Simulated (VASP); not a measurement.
# WSe2 in VASP: further runs, part 2 of 2

VASP 6.6.1.

**3. Single point, r2SCAN**

Contents of POSCAR:

```
WSe2
1.0
    3.3144223569      0.0000000000      0.0000000000
   -1.6572111784      2.8703739599      0.0000000000
    0.0000000000      0.0000000000     31.2377754424
W Se
1 2
Direct
    0.3333333333      0.6666666667      0.2881127056
    0.6666666667      0.3333333333      0.3412818181
    0.6666666667      0.3333333333      0.2349435931
```

Contents of INCAR.step1:

```
SYSTEM = WSe2
PREC = Accurate
ENCUT = 520
ISMEAR = 0
SIGMA = 0.01
LREAL = .False.
LASPH = .True.
NELM = 80
LDIPOL = .True.
IDIPOL = 3
DIPOL = 0.5 0.5 0.288
NBANDS = 20
GGA = PE
ALGO = Normal
EDIFF = 1E-4
LWAVE = .True.
LCHARG = .False.
```

Contents of INCAR.step2:

```
SYSTEM = WSe2
PREC = Accurate
ENCUT = 520
EDIFF = 1E-7
ISMEAR = 0
SIGMA = 0.01
LREAL = .False.
LASPH = .True.
NELM = 80
ALGO = Normal
ISIF = 2
LWAVE = .False.
LCHARG = .True.
LDIPOL = .True.
IDIPOL = 3
DIPOL = 0.5 0.5 0.288
METAGGA = R2SCAN
LMIXTAU = .True.
LELF = .True.
LVHAR = .True.
LVACPOTAV = .True.
NBANDS = 20
ISTART = 1
```

Contents of KPOINTS:

```
Automatic mesh
0
Gamma
  12 12 1
  0 0 0
```

Potentials or basis: VASP PAW PBE potentials, release 64 (W_sv, Se).

Command:

```console
> cat potpaw_PBE.64/W_sv/POTCAR potpaw_PBE.64/Se/POTCAR > POTCAR
> cp INCAR.step1 INCAR
> mpirun -np 1 vasp_std > vasp.out
> cp INCAR.step2 INCAR
> mpirun -np 1 vasp_std > vasp.out
```

OUTCAR:

```text
SYSTEM = WSe2
   PREC = Accurate
   ENCUT = 520
   EDIFF = 1E-7
   ISMEAR = 0
   LREAL = .False.
   LASPH = .True.
   NELM = 80
   ISIF = 2
   METAGGA = R2SCAN
   ISTART = 1

 ion  position               nearest neighbor table
   1  0.333  0.667  0.288-   2 2.53   3 2.53   2 2.53   3 2.53   2 2.53   3 2.53
   2  0.667  0.333  0.341-   1 2.53   1 2.53   1 2.53
   3  0.667  0.333  0.235-   1 2.53   1 2.53   1 2.53

  LATTYP: Found a hexagonal cell.
 ALAT       =     3.3144223569
 C/A-ratio  =     9.4248022970

  Lattice vectors:

 A1 = (   3.3144223569,   0.0000000000,   0.0000000000)
 A2 = (  -1.6572111784,   2.8703739599,   0.0000000000)
 A3 = (   0.0000000000,   0.0000000000,  31.2377754424)

Analysis of symmetry for initial positions (statically):
=====================================================================
 Subroutine PRICEL returns:
 Original cell was already a primitive cell.

 Routine SETGRP: Setting up the symmetry group for a
[... 168 lines left out ...]

  energy without entropy =      -81.75076450  energy(sigma->0) =      -81.75076450

 E-fermi :  -2.8309     XC(G=0):  -2.5768

 val. band max:       -3.0585992944   @ k =   0.3333   0.3333   0.0000
 cond. band min:      -1.4167167308   @ k =   0.3333   0.3333   0.0000
 fundamental gap:      1.6418825636
 Fermi energy:        -2.8308736850

 k-point     1 :       0.0000    0.0000    0.0000
  band No.  band energies     occupation
      1     -79.0626      2.00000
      2     -42.6406      2.00000
      3     -42.5385      2.00000
      4     -42.5385      2.00000
      5     -18.4555      2.00000
      6     -17.0891      2.00000
[... 426 lines left out ...]
     19       3.7058      0.00000
     20       6.2794      0.00000

------------------------ aborting loop because EDIFF is reached ----------------------------------------

 vacuum level on the upper side and lower side of the slab       (xc-potential included)        -0.018        -0.019

  FORCE on cell =-STRESS in cart. coord.  units (eV):
  Direction    XX          YY          ZZ          XY          YZ          ZX
  --------------------------------------------------------------------------------------
  -------------------------------------------------------------------------------------
  Total        0.1144400      0.1144400      0.1374822      0.0000000      0.0000000      0.0000000
  in kB        0.6169674      0.6169674      0.7411916      0.0000000      0.0000000      0.0000000
  external PRESSURE =       0.6583754 kB  Pullay stress =       0.0000000 kB

 VOLUME and BASIS-vectors are now :
 -----------------------------------------------------------------------------
  energy-cutoff  :      520.00
  volume of cell :      297.18
      direct lattice vectors                 reciprocal lattice vectors
     3.314422357  0.000000000  0.000000000     0.301711699  0.174193331  0.000000000
    -1.657211178  2.870373960  0.000000000     0.000000000  0.348386661  0.000000000
     0.000000000  0.000000000 31.237775442     0.000000000  0.000000000  0.032012523

 POSITION                                       TOTAL-FORCE (eV/Angst)
 -----------------------------------------------------------------------------------
     -0.00000      1.91358      9.00000         0.000000      0.000000      0.000000
      1.65721      0.95679     10.66088        -0.000000      0.000000      0.045051
      1.65721      0.95679      7.33912        -0.000000      0.000000     -0.045051
 -----------------------------------------------------------------------------------
    total drift:                                0.000000     -0.000000      0.000043

  FREE ENERGIE OF THE ION-ELECTRON SYSTEM (eV)
  ---------------------------------------------------
  free  energy   TOTEN  =       -81.7507644961 eV

  energy  without entropy=      -81.7507644961  energy(sigma->0) =      -81.75076450

 vacuum level on the upper side and lower side of the slab         2.268         2.268
```

OSZICAR.step1:

```text
N       E                     dE             d eps       ncg     rms          rms(c)
DAV:   1     0.172764451184E+03    0.17276E+03   -0.12476E+04   936   0.965E+02
DAV:   2    -0.523760956489E+01   -0.17800E+03   -0.17234E+03  1048   0.207E+02
DAV:   3    -0.223632956419E+02   -0.17126E+02   -0.17056E+02  1064   0.643E+01
DAV:   4    -0.226066705007E+02   -0.24337E+00   -0.24275E+00   984   0.897E+00
DAV:   5    -0.226108087143E+02   -0.41382E-02   -0.41371E-02   980   0.125E+00    0.208E+01
DAV:   6    -0.218246126623E+02    0.78620E+00   -0.51801E+00   832   0.142E+01    0.708E+00
DAV:   7    -0.217104041795E+02    0.11421E+00   -0.19750E+00   860   0.706E+00    0.412E+00
DAV:   8    -0.216168007083E+02    0.93603E-01   -0.42215E-01   876   0.402E+00    0.610E-01
DAV:   9    -0.216156161653E+02    0.11845E-02   -0.22389E-02  1008   0.861E-01    0.495E-01
DAV:  10    -0.216144126408E+02    0.12035E-02   -0.39368E-03   936   0.447E-01    0.630E-02
DAV:  11    -0.216142188685E+02    0.19377E-03   -0.32263E-04   936   0.118E-01    0.653E-02
DAV:  12    -0.216141669159E+02    0.51953E-04   -0.67814E-05   668   0.369E-02
   1 F= -.21614167E+02 E0= -.21614167E+02  d E =-.310987-114
```

Wall time 20 min (1 thread of Intel Xeon 6975P-C, shared host); peak memory 0.56 GiB.

What came out:

| Property | Result |
| --- | --- |
| Free energy | -81.7508 eV |
| Largest force | 0.045 eV/Å |
| Band gap on the k mesh | 1.64 eV, direct |
| Ionisation potential of the upper face | 5.33 eV |

Forces on the atoms (eV/Å):
```
W    0.000  0.000  0.000
Se   0.000  0.000  0.045
Se   0.000  0.000 -0.045
```

Levels at points of the mesh, in eV from the valence-band top:
```tsv
k point	band 10	band 11	band 12	band 13	band 14	band 15	band 16	band 17
(0.00, 0.00, 0.00)	-2.23	-1.38	-1.38	-0.26	3.09	3.09	3.27	3.27
(0.50, 0.00, 0.00)	-3.20	-2.23	-1.10	-1.02	2.50	2.90	4.06	4.65
```

Caveat: the PAW data sets were made with another functional, which shifts forces and pressure a little; spin-orbit coupling is left out, which moves the levels of the heavy elements.
